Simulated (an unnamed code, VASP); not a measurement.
## Be2SbP3: VASP beside the unnamed code

INCAR

```
SYSTEM = Be2SbP3
PREC     = Accurate       ! precision mode
ENCUT    = 600            ! plane-wave cutoff, eV
EDIFF    = 1E-6           ! SCF threshold, eV
ISMEAR   = 0              ! smearing method
SIGMA    = 0.1            ! smearing width, eV
LREAL    = .FALSE.        ! projectors in reciprocal space
LASPH    = .TRUE.         ! aspherical terms in the spheres
NELM     = 60             ! most SCF steps
ALGO     = Normal         ! electronic algorithm
ISIF     = 3              ! what is computed and relaxed
LWAVE    = .FALSE.        ! write WAVECAR
LCHARG   = .FALSE.        ! write CHGCAR
GGA      = PE             ! functional
IBRION   = 2              ! ionic algorithm
NSW      = 90             ! ionic steps
EDIFFG   = -0.04          ! ionic threshold
```

File KPOINTS:

```
Automatic mesh
0
G
  4 4 4
  0 0 0
```

Contents of POSCAR:

```
Be2SbP3
1.0
    2.5122509500     -3.8614977300      0.0000000000
    2.5122509500      3.8614977300      0.0000000000
    0.0000000000      0.0000000000      5.9455449800
Be Sb P
2 1 3
Direct
    0.3409782200      0.6590217800      0.0000000000
    0.6590217800      0.3409782200      0.0000000000
    0.0000000000      0.0000000000      0.5000000000
    0.6380633900      0.3619366100      0.5000000000
    0.3619366100      0.6380633900      0.5000000000
    0.0000000000      0.0000000000      0.0000000000
```

Input for the unnamed code:

```yaml
crystal:
  lattice:
    - [2.51225095, -3.86149773, 0.0]
    - [2.51225095, 3.86149773, 0.0]
    - [0.0, 0.0, 5.94554498]
  atoms:
    - { symbol: Be, position: [0.34097822, 0.65902178, 0.0] }
    - { symbol: Be, position: [0.65902178, 0.34097822, 0.0] }
    - { symbol: Sb, position: [0.0, 0.0, 0.5] }
    - { symbol: P, position: [0.63806339, 0.36193661, 0.5] }
    - { symbol: P, position: [0.36193661, 0.63806339, 0.5] }
    - { symbol: P, position: [0.0, 0.0, 0.0] }
basis:
  ecutwfc: 420
kpoints:
  mp_grid: { grid: [4, 4, 4] }
hamiltonian:
  xc: pbe
scf:
  occupations: { method: gaussian, width: 0.1 }
  lower_state_search: "off"
output:
  forces: true
  stress: true
  eigenvalues: true
relax:
  adjacent_minimum: "off"
  f_tol: 0.04
  max_steps: 70
  cell: { stress_tol: 0.4 }
```

Alike in both runs: task relaxation of cell and atoms; functional PBE; k mesh 4 × 4 × 4; occupations gaussian, width 0.1 eV; no spin polarisation.

```csv
,VASP,unnamed code
version,VASP 6.6.1,unnamed code
potentials or method,"VASP PAW PBE potentials, release 64 (Be, Sb, P)","scalar-relativistic, plane waves, PAW"
plane-wave cutoff (eV),600,420
valence electrons in the cell,24,34
```

```csv
,VASP,unnamed code,unnamed code less VASP
"gap on the k mesh at the Fermi level, each at its own relaxed structure (eV)",none,none,-
relaxed volume (Å³/atom),16.33,16.32,-0.009
relaxed length of the cell vector where the two differ most in proportion (Å),4.867,4.870,+0.0033
```

A gap of «none» marks a metal or a gap that the smearing closes. VASP's potentials hold 24 valence electrons a cell and the unnamed code's 34, so a difference there can come from the potentials and not from the codes.

The k mesh is coarse, so the values compare programs but aren't converged. Spin-orbit coupling is off throughout. Noted on VASP's run: the volume moved by over 15 %.

Run times:

|  | VASP | unnamed code |
| --- | --- | --- |
| wall time | not given | 19 s |
| run on | 1 core | 1 thread |
| processor | Intel Xeon 6975P-C (Granite Rapids) | Intel Xeon 6975P-C (Granite Rapids) |
| launch command | `mpirun -np 1 vasp_std > vasp.out` | `dft run input.yaml --threads 1 --pin off --max-ram 2560MiB --backend cpu --events-out ev --progress --plain --runs-dir out` |

Each run was timed once on a shared host, so it is rough. The unnamed code's time covers its whole relaxation, of 10 steps. The unnamed code was a development build.
